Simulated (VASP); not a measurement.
# Au (Pm-3m) in VASP: further runs

Runs on Au. Level: PBE. Tasks: single point.

All numbers are computed with VASP 6.6.1; they aren't measurements. Logs are shortened: lines on timing, memory, paths and dates and some standing lists are left out, and cuts for length are marked.

## 1. The cell of the first run

The structure is cubic, space group Pm-3m (No. 221). The conventional cell has a = 2.692 Å, b = 2.692 Å, c = 2.692 Å, α = 90.00°, β = 90.00°, γ = 90.00°. Within 3.5 Å of Au (site symmetry m-3m) lie 6 Au at 2.69 Å.

## 2. Single point, PBE (volume scaled by 0.9405)

Contents of INCAR:

```
PREC = Accurate ; ENCUT = 520
EDIFF = 1E-7 ; ISMEAR = -1
SIGMA = 0.08 ; LREAL = F
LASPH = T ; NELM = 60
ALGO = Normal ; ISIF = 2
LWAVE = F ; LCHARG = F
GGA = PE ; NBANDS = 12
```

Contents of KPOINTS:

```
Automatic mesh
0
Gamma
  12 12 12
```

Contents of POSCAR:

```
Au
1.0
    2.6922634386      0.0000000000      0.0000000000
    0.0000000000      2.6922634386      0.0000000000
    0.0000000000      0.0000000000      2.6922634386
Au
1
Direct
    0.0000000000      0.0000000000      0.0000000000
```

Potentials or basis: VASP PAW PBE potentials, release 64 (Au).

The run is started by

```
> cat potpaw_PBE.64/Au/POTCAR > POTCAR
> mpirun -np 1 vasp_std > vasp.out
```

OUTCAR:

```text
PREC = Accurate
   ENCUT = 520
   EDIFF = 1E-7
   ISMEAR = -1
   LREAL = F
   LASPH = T
   NELM = 60
   ISIF = 2
   GGA = PE

 ion  position               nearest neighbor table
   1  0.000  0.000  0.000-

  LATTYP: Found a simple cubic cell.
 ALAT       =     2.6922634386

  Lattice vectors:

 A1 = (   2.6922634386,   0.0000000000,   0.0000000000)
 A2 = (   0.0000000000,   2.6922634386,   0.0000000000)
 A3 = (   0.0000000000,   0.0000000000,   2.6922634386)

Analysis of symmetry for initial positions (statically):
=====================================================================
 Subroutine PRICEL returns:
 Original cell was already a primitive cell.

 Routine SETGRP: Setting up the symmetry group for a
 simple cubic supercell.

 Subroutine GETGRP returns: Found 48 space group operations
 (whereof 48 operations were pure point group operations)
 out of a pool of 48 trial point group operations.

The static configuration has the point symmetry O_h .

Analysis of symmetry for dynamics (positions and initial velocities):
=====================================================================
 Subroutine PRICEL returns:
 Original cell was already a primitive cell.

 Routine SETGRP: Setting up the symmetry group for a
 simple cubic supercell.

 Subroutine GETGRP returns: Found 48 space group operations
 (whereof 48 operations were pure point group operations)
 out of a pool of 48 trial point group operations.

The dynamic configuration has the point symmetry O_h .

 Subroutine INISYM returns: Found 48 space group operations
 (whereof 48 operations are pure point group operations),
 and found     1 'primitive' translations

----------------------------------------------------------------------------------------

                                     Primitive cell

  volume of cell :      19.5143

  direct lattice vectors                    reciprocal lattice vectors
     2.692263439  0.000000000  0.000000000     0.371434677  0.000000000  0.000000000
     0.000000000  2.692263439  0.000000000     0.000000000  0.371434677  0.000000000
     0.000000000  0.000000000  2.692263439     0.000000000  0.000000000  0.371434677

  length of vectors
     2.692263439  2.692263439  2.692263439     0.371434677  0.371434677  0.371434677

  position of ions in fractional coordinates (direct lattice)
     0.000000000  0.000000000  0.000000000

  ion indices of the primitive-cell ions
   primitive index   ion index
                 1           1

----------------------------------------------------------------------------------------

 KPOINTS: Automatic mesh

Automatic generation of k-mesh.
 Grid dimensions read from file:
 generate k-points for:   12   12   12

 Generating k-lattice:

  Cartesian coordinates                     Fractional coordinates (reciprocal lattice)
     0.030952890  0.000000000  0.000000000     0.083333333  0.000000000  0.000000000
     0.000000000  0.030952890  0.000000000     0.000000000  0.083333333  0.000000000
     0.000000000  0.000000000  0.030952890     0.000000000  0.000000000  0.083333333

  Length of vectors
     0.030952890  0.030952890  0.030952890

  Shift w.r.t. Gamma in fractional coordinates (k-lattice)
     0.000000000  0.000000000  0.000000000

 Subroutine IBZKPT returns following result:
 ===========================================

 Found     84 irreducible k-points:

 Following reciprocal coordinates:
            Coordinates               Weight
  0.000000  0.000000  0.000000      1.000000
  0.083333  0.000000  0.000000      6.000000
  0.166667  0.000000  0.000000      6.000000
  0.250000  0.000000  0.000000      6.000000
  0.333333  0.000000  0.000000      6.000000
  0.416667  0.000000  0.000000      6.000000
[... 16 lines left out ...]
  0.333333  0.333333  0.000000     12.000000
  0.416667  0.333333  0.000000     24.000000
 [... further k-points ...]
   k-points           NKPTS =     84   k-points in BZ     NKDIM =     84   number of bands    NBANDS=     12
   number of dos      NEDOS =    301   number of ions     NIONS =      1
   total plane-waves  NPLWV =   8000
   dimension x,y,z NGX =    20 NGY =   20 NGZ =   20
   dimension x,y,z NGXF=    40 NGYF=   40 NGZF=   40
   ions per type =               1
   NGX,Y,Z   is equivalent  to a cutoff of  12.35, 12.35, 12.35 a.u.
   NGXF,Y,Z  is equivalent  to a cutoff of  24.70, 24.70, 24.70 a.u.
 SYSTEM =  unknown system
   PREC   = accura    normal or accurate (medium, high low for compatibility)
   ISTART =      0    job   : 0-new  1-cont  2-samecut
   ICHARG =      2    charge: 1-file 2-atom 10-const
   ISPIN  =      1    spin polarized calculation?
   LNONCOLLINEAR =      F non collinear calculations
   LSORBIT =      F    spin-orbit coupling
   LASPH  =      T    aspherical Exc in radial PAW
   ENCUT  =  520.0 eV  38.22 Ry    6.18 a.u.   5.01  5.01  5.01*2*pi/ulx,y,z
   NELM   =     60;   NELMIN=  2; NELMDL= -5     # of ELM steps
   EDIFF  = 0.1E-06   stopping-criterion for ELM
   LREAL  =      F    real-space projection
   EDIFFG = 0.1E-05   stopping-criterion for IOM
   NSW    =      0    number of steps for IOM
   IBRION =     -1    ionic relax: 0-MD 1-quasi-New 2-CG
   NFREE  =      0    steps in history (QN), initial steepest desc. (CG)
   ISIF   =      2    stress and relaxation
   ISYM   =      2    0-nonsym 1-usesym 2-fastsym
   POTIM  = 0.5000    time-step for ionic-motion
   TEBEG  =    0.0;   TEEND  =   0.0 temperature during run
   PSTRESS=    0.0 pullay stress
   NELECT =      11.0000    total number of electrons
   NUPDOWN=      -1.0000    fix difference up-down
   EMIN   =  10.00;   EMAX   =-10.00  energy-range for DOS
   EFERMI =   0.00;   METHOD = LEGACY
   ISMEAR =    -1;   SIGMA  =   0.08  broadening in eV -4-tet -1-fermi 0-gaus
   EFERMI_NEDOS =   21; number of points for ismear=-14 and -15
   IALGO  =     38    algorithm
   IMIX   =      4    mixing-type and parameters
     AMIX     =   0.40;   BMIX     =  1.00
     AMIX_MAG =   1.60;   BMIX_MAG =  1.00
  volume/ion in A,a.u.               =      19.51       131.69
  Fermi-wavevector in a.u.,A,eV,Ry     =   1.352347  2.555565 24.882915  1.828843
  Thomas-Fermi vector in A             =   2.479693
   LORBIT       =      0    0 simple, 1 ext, 2 COOP (PROOUT), +10 PAW based schemes
   GGA     = PE    functional components
   LHFCALC =     F    Hartree Fock is set to
   AEXX    =    0.0000 exact exchange contribution
   IVDW    =     0    specifies the selected vdW correction
   LEPSILON=     F    determine dielectric tensor
   LRPA    =     F    only Hartree local field effects (RPA)
 non-spin polarized calculation
  energy-cutoff  :      520.00
  volume of cell :       19.51
 maximum number of plane-waves:       552
   NGX = 11   NGY = 11   NGZ = 11

 number of electron      11.0000001 magnetization

 Free energy of the ion-electron system (eV)
  ---------------------------------------------------
  ext. energy  EPLUGINS =         0.00000000
  ---------------------------------------------------
  free energy    TOTEN  =        -2.99729547 eV

  energy without entropy =       -2.98998746  energy(sigma->0) =       -2.99364146

 E-fermi :   7.1107     XC(G=0): -11.7813

 val. band max:        7.0388057082   @ k =   0.5000   0.5000   0.5000
 cond. band min:       7.1786069096   @ k =   0.4167   0.1667   0.1667
 fundamental gap:      0.1398012014
 Fermi energy:         7.1106939883

 k-point     1 :       0.0000    0.0000    0.0000
  band No.  band energies     occupation
      1      -1.1603      2.00000
      2       1.0682      2.00000
      3       1.0682      2.00000
      4       5.6746      2.00000
      5       5.6746      2.00000
      6       5.6746      2.00000
      7      21.2977      0.00000
      8      21.2977      0.00000
      9      21.2977      0.00000
     10      26.4148      0.00000
     11      28.9205      0.00000
     12      28.9205      0.00000

 k-point     2 :       0.0833    0.0000    0.0000
  band No.  band energies     occupation
      1      -0.9839      2.00000
      2       1.0961      2.00000
      3       1.2127      2.00000
      4       5.5504      2.00000
      5       5.5504      2.00000
      6       5.6846      2.00000
      7      19.9603      0.00000
      8      21.5925      0.00000
      9      21.5925      0.00000
     10      27.1066      0.00000
     11      28.2511      0.00000
     12      29.7959      0.00000

 k-point     3 :       0.1667    0.0000    0.0000
  band No.  band energies     occupation
      1      -0.5185      2.00000
      2       1.1732      2.00000
      3       1.6801      2.00000
      4       5.2269      2.00000
      5       5.2269      2.00000
      6       5.7119      2.00000
      7      17.5400      0.00000
      8      22.4127      0.00000
      9      22.4127      0.00000
     10      26.9010      0.00000
     11      27.4768      0.00000
     12      32.4603      0.00000
[... 286 lines left out ...]
 k-point    23 :       0.3333    0.3333    0.0000
  band No.  band energies     occupation
      1       1.5095      2.00000
      2       2.0110      2.00000
      3       4.4554      2.00000
      4       4.5897      2.00000
      5       4.6734      2.00000
      6       5.9492      2.00000
      7      14.1219      0.00000
      8      16.6174      0.00000
      9      22.8901      0.00000
     10      27.4748      0.00000
     11      28.8778      0.00000
     12      29.8610      0.00000

 k-point    24 :       0.4167    0.3333    0.0000
  band No.  band energies     occupation
      1       1.6157      2.00000
      2       1.7646      2.00000
      3       4.3813      2.00000
      4       4.6817      2.00000
      5       4.8993      2.00000
      6       7.6762      0.00170
      7      12.2247      0.00000
      8      17.1320      0.00000
      9      21.2671      0.00000
     10      27.0494      0.00000
     11      29.5926      0.00000
     12      29.9455      0.00000

 [... further k-points ...]

------------------------ aborting loop because EDIFF is reached ----------------------------------------

  FORCE on cell =-STRESS in cart. coord.  units (eV):
  Direction    XX          YY          ZZ          XY          YZ          ZX
  --------------------------------------------------------------------------------------
  -------------------------------------------------------------------------------------
  Total        0.9041159      0.9041159      0.9041159     -0.0000000      0.0000000     -0.0000000
  in kB       74.2304352     74.2304352     74.2304352     -0.0000000      0.0000000     -0.0000000
  external PRESSURE =      74.2304352 kB  Pullay stress =       0.0000000 kB

 VOLUME and BASIS-vectors are now :
 -----------------------------------------------------------------------------
  energy-cutoff  :      520.00
  volume of cell :       19.51
      direct lattice vectors                 reciprocal lattice vectors
     2.692263439  0.000000000  0.000000000     0.371434677  0.000000000  0.000000000
     0.000000000  2.692263439  0.000000000     0.000000000  0.371434677  0.000000000
     0.000000000  0.000000000  2.692263439     0.000000000  0.000000000  0.371434677

 POSITION                                       TOTAL-FORCE (eV/Angst)
 -----------------------------------------------------------------------------------
      0.00000      0.00000      0.00000         0.000000      0.000000      0.000000
 -----------------------------------------------------------------------------------
    total drift:                               -0.000000      0.000000      0.000000

  FREE ENERGIE OF THE ION-ELECTRON SYSTEM (eV)
  ---------------------------------------------------
  free  energy   TOTEN  =        -2.9972954735 eV

  energy  without entropy=       -2.9899874553  energy(sigma->0) =       -2.99364146
```

Wall time 12 s (1 thread of Intel Xeon 8259CL, shared host); peak memory 0.14 GiB.

What came out:

```
Free energy : -2.9973 eV
Pressure    : 7.4 GPa
```

Caveat: the cell differs from its parent crystal (volume scaled by 0.9405); spin-orbit coupling is left out, which moves the levels of the heavy elements.

## 3. Single point, PBE (volume scaled by 0.97)

Contents of INCAR:

```
SYSTEM = Au
PREC = Accurate
ENCUT = 520
EDIFF = 1E-6
ISMEAR = -1
SIGMA = 0.08
LREAL = .False.
LASPH = .True.
NELM = 60
ALGO = Normal
ISIF = 2
LWAVE = .False.
LCHARG = .False.
GGA = PE
NBANDS = 12
```

Contents of KPOINTS:

```
Automatic mesh
0
Gamma
  12 12 12
  0 0 0
```

Contents of POSCAR:

```
Au
1.0
    2.7201229306      0.0000000000      0.0000000000
    0.0000000000      2.7201229306      0.0000000000
    0.0000000000      0.0000000000      2.7201229306
Au
1
Direct
    0.0000000000      0.0000000000      0.0000000000
```

Potentials or basis: VASP PAW PBE potentials, release 64 (Au).

The run is started by

```
> cat potpaw_PBE.64/Au/POTCAR > POTCAR
> mpirun -np 1 vasp_std > vasp.out
```

Run time: 12 s. Hardware: 1 thread of Intel Xeon 8259CL, shared host; peak memory 0.14 GiB.

The run converged. Its results:

* Free energy: -3.0179 eV
* Pressure: 3.3 GPa

Levels at points of the mesh, in eV from the Fermi level:
```csv
k point,band 1,band 2,band 3,band 4,band 5,band 6,band 7,band 8,band 9,band 10
"(0.00, 0.00, 0.00)",-8.01,-5.82,-5.82,-1.44,-1.44,-1.44,14.01,14.01,14.01,18.97
"(0.50, 0.00, 0.00)",-5.88,-5.40,-2.94,-2.94,-1.30,-0.55,2.18,16.37,18.60,19.25
"(0.50, 0.50, 0.00)",-5.77,-5.04,-2.68,-2.68,-0.24,3.84,3.84,6.67,11.63,20.65
"(0.50, 0.50, 0.50)",-5.07,-5.07,-5.07,-0.15,-0.15,8.56,8.56,8.56,10.12,12.65
```

Caveat: the cell differs from its parent crystal (volume scaled by 0.97); spin-orbit coupling is left out, which moves the levels of the heavy elements.

## 4. Single point, PBE

This run uses another cell than the first one, of 20.75 Å³/atom, 1.063 times its volume.

Contents of INCAR:

```
PREC = Accurate
ENCUT = 520
EDIFF = 1E-6
ISMEAR = -1
SIGMA = 0.08
LREAL = F
LASPH = T
NELM = 60
ALGO = Normal
ISIF = 2
LWAVE = F
LCHARG = T
GGA = PE
LELF = T
LVHAR = T
NBANDS = 12
```

Contents of KPOINTS:

```
Automatic mesh
0
Gamma
  12 12 12
```

Contents of POSCAR:

```
Au
1.0
    2.7478812043      0.0000000000      0.0000000000
    0.0000000000      2.7478812043      0.0000000000
    0.0000000000      0.0000000000      2.7478812043
Au
1
Direct
    0.0000000000      0.0000000000      0.0000000000
```

The run is started by

```
> cat potpaw_PBE.64/Au/POTCAR > POTCAR
> mpirun -np 1 vasp_std > vasp.out
```

It took 14 s on 1 thread of Intel Xeon 8259CL, shared host; peak memory 0.14 GiB.

The run converged. Its results:

| Property | Result |
| --- | --- |
| Free energy | -3.0241 eV |
| Pressure | -0.2 GPa |

Levels at points of the mesh, in eV from the Fermi level:
```tsv
k point	band 1	band 2	band 3	band 4	band 5	band 6	band 7	band 8	band 9	band 10
(0.00, 0.00, 0.00)	-7.76	-5.62	-5.62	-1.45	-1.45	-1.45	13.83	13.83	13.83	18.64
(0.50, 0.00, 0.00)	-5.69	-5.22	-2.87	-2.87	-1.32	-0.43	2.03	16.32	18.42	18.94
(0.50, 0.50, 0.00)	-5.55	-4.88	-2.62	-2.62	-0.32	3.84	3.84	6.37	11.44	20.48
(0.50, 0.50, 0.50)	-4.89	-4.89	-4.89	-0.22	-0.22	8.40	8.40	8.40	10.16	12.11
```

Caveat: spin-orbit coupling is left out, which moves the levels of the heavy elements.

## 5. The runs side by side

```tsv
cell	gap on the mesh (eV)	pressure (GPa)
a = 2.692 Å, 1 atom	none	7.4
a = 2.720 Å, 1 atom	none	3.3
a = 2.748 Å, 1 atom	none	-0.2
```

Alike in all rows: task single point; level PBE; potentials or basis VASP PAW PBE potentials, release 64 (Au); no spin polarisation; k mesh 12 × 12 × 12; cutoff (eV) 520; smearing fermi-dirac 0.08 eV.

Caveats: spin-orbit coupling is left out, which moves the levels of the heavy elements.

Absolute energies hang on the potentials; compare differences alone.
